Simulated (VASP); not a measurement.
The system is Cd2TeO.

```
CELL_PARAMETERS angstrom
3.85844 0.00000 0.00000
-1.92922 3.34150 0.00000
0.00000 0.00000 6.30083
ATOMIC_POSITIONS crystal
O 0.66667 0.33333 0.00000
Te 0.33333 0.66667 0.50000
Cd 0.66667 0.33333 0.62500
Cd 0.33333 0.66667 0.12500
```

- Program: VASP 6.6.1
- Task: relaxation of cell and atoms
- Functional: PBE
- Potentials or basis: VASP PAW PBE potentials, release 64 (O, Te, Cd)
- Cutoff: 600 eV
- k mesh: 12 × 12 × 4
- Occupations: fermi-dirac, width 0.02 eV
- Spin: no spin polarisation

At the start: pressure 32.7 GPa; volume 20.31 Å³/atom.

Q: Where does the relaxation end?

A: Over 23 steps the energy falls by 885.3 meV/atom and the volume is 25.43 Å³/atom (+25.2 %); space group P3m1 (No. 156, to 0.05 Å).

The path:
```
step  energy change (eV)  largest force (eV/Å)  pressure (GPa)  volume (Å³)
   1              0.0000                5.7365           32.66        81.24
   2             -2.2921                0.7196           -8.00       140.24
   3             -3.1205                1.6078           -2.14       112.44
   4             -3.1207                1.6513           -1.85       111.75
   5             -3.3147                1.1172           -0.93       108.35
   6             -3.3888                0.8656            0.91       104.60
   7             -3.3913                0.6861            0.50       105.26
   8             -3.4792                0.4002           -0.21       105.06
   9             -3.5157                0.3077           -0.73       104.78
  10             -3.5171                0.2897           -0.82       104.71
  11             -3.5307                0.2720            0.24       101.90
  12             -3.5309                0.2690            0.42       101.47
  13             -3.5374                0.1251            0.00       101.66
  14             -3.5376                0.1270           -0.08       101.69
  15             -3.5391                0.0709            0.07       101.45
  16             -3.5393                0.0792            0.15       101.32
  17             -3.5404                0.0450            0.05       101.52
  18             -3.5409                0.0426           -0.08       101.78
  19             -3.5409                0.0429           -0.07       101.75
  20             -3.5410                0.0114            0.03       101.61
  21             -3.5410                0.0106            0.04       101.60
  22             -3.5410                0.0064            0.01       101.69
  23             -3.5410                0.0049           -0.01       101.72
```

Final structure:
```
CELL_PARAMETERS angstrom
4.08388 0.00000 0.00000
-2.04194 3.53675 0.00000
0.00000 0.00000 7.04234
ATOMIC_POSITIONS crystal
O 0.66667 0.33333 0.00349
Te 0.33333 0.66667 0.48234
Cd 0.66667 0.33333 0.69293
Cd 0.33333 0.66667 0.07125
```

Caveat: the volume moved by over 15 % at a fixed basis, so the end points are rough.

The PBE cell relaxation behind this (4 atoms in its input) took 28 min on one MPI rank of Intel Xeon Platinum 8259CL (Skylake/Cascade Lake). Command: `mpirun -np 1 vasp_std > vasp.out`. The host was shared, so the time is rough.
